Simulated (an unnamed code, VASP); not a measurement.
# Hg in VASP and in the unnamed code

```
CELL_PARAMETERS angstrom
3.12174 -1.80459 0.00000
3.12174 1.80459 0.00000
-2.08747 0.00000 8.44407
ATOMIC_POSITIONS crystal
Hg 0.77753 0.77753 0.33629
Hg 0.22247 0.22247 0.66371
Hg 0.00000 0.00000 0.00000
```

Alike in both runs: task relaxation of cell and atoms; functional PBE; k mesh 12 × 12 × 4; occupations gaussian, width 0.02 eV; no spin polarisation.

|  | VASP | unnamed code |
| --- | --- | --- |
| version | VASP 6.6.1 | unnamed code |
| potentials or method | VASP PAW PBE potentials, release 64 (Hg) | scalar-relativistic, plane waves, PAW |
| plane-wave cutoff (eV) | 500 | 420 |
| valence electrons in the cell | 36 | 60 |

```tsv
	VASP	unnamed code	unnamed code less VASP
gap on the k mesh at the Fermi level, each at its own relaxed structure (eV)	0.37	0.29	-0.078
relaxed volume (Å³/atom)	31.66	31.26	-0.401
relaxed length of the cell vector where the two differ most in proportion (Å)	8.695	8.658	-0.0365
```

VASP's potentials hold 36 valence electrons a cell and the unnamed code's 60, so a difference there can come from the potentials and not from the codes.

Neither program's run includes spin-orbit coupling.
